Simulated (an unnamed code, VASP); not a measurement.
Ca: VASP beside the unnamed code

INCAR

```
SYSTEM = Ca
PREC = Accurate
ENCUT = 520
EDIFF = 1E-6
ISMEAR = -1
SIGMA = 1.0
LREAL = .FALSE.
LASPH = .TRUE.
NELM = 80
ALGO = Normal
ISIF = 2
LWAVE = .FALSE.
LCHARG = .TRUE.
GGA = CA
LELF = .TRUE.
LVHAR = .TRUE.
NBANDS = 11
```

The input KPOINTS:

```
Automatic mesh
0
G
  10 10 10
  0 0 0
```

Contents of POSCAR:

```
Ca
1.0
    0.0000000000      2.6714532750      2.6714532750
    2.6714532750      0.0000000000      2.6714532750
    2.6714532750      2.6714532750      0.0000000000
Ca
1
Direct
    0.0000000000      0.0000000000      0.0000000000
```

Input for the unnamed code:

```yaml
crystal:
  lattice:
    - [0.0, 2.671453275, 2.671453275]
    - [2.671453275, 0.0, 2.671453275]
    - [2.671453275, 2.671453275, 0.0]
  atoms:
    - { symbol: Ca, position: [0.0, 0.0, 0.0] }
hamiltonian:
  xc: lda
  pseudopotentials:
    kind: paw
    paw:
      Ca: "pseudopotentials/Ca.paw"
basis:
  ecutwfc: 420
  fft_grid_basis: typed
kpoints:
  mp_grid: { grid: [10, 10, 10], shift: [0, 0, 0] }
magnetization:
  spin_polarized: false
scf:
  occupations: { method: fermi_dirac, width: 1.0 }
  lower_state_search: "off"
output:
  stress: true
```

Alike in both runs: task single point; functional LDA; k mesh 10 × 10 × 10; occupations fermi-dirac, width 1 eV; no spin polarisation.

|  | VASP | unnamed code |
| --- | --- | --- |
| version | VASP 6.6.1 | unnamed code |
| potentials or method | VASP PAW LDA potentials, release 64 (Ca_sv), cutoff 520 eV | plane waves (420 eV) with PAW, scalar-relativistic |
| valence electrons in the cell | 10 | 10 |

```tsv
	VASP	unnamed code	unnamed code less VASP
pressure (GPa)	1.9	1.9	+0.01
```

LDA's correlation is that of Perdew and Zunger in VASP and of Perdew and Wang (1992) in the unnamed code.

How long it took:

|  | VASP | unnamed code |
| --- | --- | --- |
| wall time | not given | 0.37 s |
| run on | 1 core | 2 threads |
| processor | AMD EPYC 9R45 (Zen 5) | Intel Xeon 6975P-C (Granite Rapids) |
| launch command | `mpirun -np 1 vasp_std > vasp.out` | `dft run input.yaml --threads 2 --pin off --max-ram 5120MiB --backend cpu --events-out ev --progress --plain --runs-dir out` |

Each time is that of a single run on a host shared with other jobs, which can slow it. A time includes anything else that the run computed. The unnamed code was a development build. These times show the scale of the cost.
